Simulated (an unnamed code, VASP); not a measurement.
# One calculation of Mo3W, two programs

Contents of INCAR:

```
PREC = Accurate
ENCUT = 500
EDIFF = 1E-7
ISMEAR = 0
SIGMA = 0.2
LREAL = False
LASPH = True
NELM = 120
ALGO = Normal
ISIF = 3
LWAVE = False
LCHARG = False
GGA = PE
IBRION = 2
NSW = 36
EDIFFG = -0.08
GGA_COMPAT = False
NELMIN = 4
```

File KPOINTS:

```
Automatic mesh
0
Gamma
  3 3 3
```

Contents of POSCAR:

```
Mo3W
1.0
    5.3124440800      0.0000000000      0.0000000000
    0.0000000000      5.3124440800      0.0000000000
    0.0000000000      0.0000000000      5.3124440800
Mo W
6 2
Direct
    0.2500000000      0.0000000000      0.5000000000
    0.5000000000      0.7500000000      0.0000000000
    0.7500000000      0.0000000000      0.5000000000
    0.5000000000      0.2500000000      0.0000000000
    0.0000000000      0.5000000000      0.7500000000
    0.0000000000      0.5000000000      0.2500000000
    0.0000000000      0.0000000000      0.0000000000
    0.5000000000      0.5000000000      0.5000000000
```

Input for the unnamed code:

```yaml
crystal:
  lattice:
    - [5.31244408, 0.0, 0.0]
    - [0.0, 5.31244408, 0.0]
    - [0.0, 0.0, 5.31244408]
  atoms:
    - { symbol: Mo, position: [0.25, 0.0, 0.5] }
    - { symbol: Mo, position: [0.5, 0.75, 0.0] }
    - { symbol: Mo, position: [0.75, 0.0, 0.5] }
    - { symbol: Mo, position: [0.5, 0.25, 0.0] }
    - { symbol: Mo, position: [0.0, 0.5, 0.75] }
    - { symbol: Mo, position: [0.0, 0.5, 0.25] }
    - { symbol: W, position: [0.0, 0.0, 0.0] }
    - { symbol: W, position: [0.5, 0.5, 0.5] }
basis:
  ecutwfc: 420
kpoints:
  mp_grid: { grid: [3, 3, 3] }
hamiltonian:
  xc: pbe
scf:
  occupations: { method: gaussian, width: 0.2 }
  lower_state_search: "off"
output:
  forces: true
  stress: true
  eigenvalues: true
relax:
  adjacent_minimum: "off"
  f_tol: 0.08
  max_steps: 16
  cell: { stress_tol: 0.8 }
```

Change from the starting cell: species swapped into the Ti3Au type (Pm-3n, No. 223).

Alike in both runs: task relaxation of cell and atoms; functional PBE; k mesh 3 × 3 × 3; occupations gaussian, width 0.2 eV; no spin polarisation.

|  | VASP | unnamed code |
| --- | --- | --- |
| version | VASP 6.6.1 | unnamed code |
| potentials or method | VASP PAW PBE potentials, release 64 (Mo_sv, W_sv), cutoff 500 eV | scalar-relativistic, plane waves, PAW |
| valence electrons in the cell | 112 | 112 |

VASP gave:

| Property | Result |
| --- | --- |
| gap on the k mesh at the Fermi level, each at its own relaxed structure (eV) | none |
| relaxed volume (Å³/atom) | 16.12 |
| relaxed cell length with the largest relative difference (Å) | 5.052 |

**Question.** Estimate the unnamed code's values.

**Answer.** gap on the k mesh at the Fermi level, each at its own relaxed structure (eV): none; relaxed volume (Å³/atom): 16.13; relaxed cell length with the largest relative difference (Å): 5.053.

A gap of «none» marks a metal or a gap that the smearing closes.

The k mesh is coarse, so the values compare programs but aren't converged. Neither program's run includes spin-orbit coupling.

Run times:

|  | unnamed code | VASP |
| --- | --- | --- |
| wall time | 9.2 s | not given |
| run on | 1 thread | 1 core |
| processor | Arm Neoverse V2 | AMD EPYC 9R45 (Zen 5) |
| launch command | `dft run input.yaml --threads 1 --pin off --max-ram 2560MiB --backend cpu --events-out ev --progress --plain --runs-dir out` | `mpirun -np 1 vasp_std > vasp.out` |

Each time is that of a single run on a shared host, so it is rough. The unnamed code's time covers its whole relaxation, of 3 steps. The unnamed code was a development build. These times show the scale of the cost.
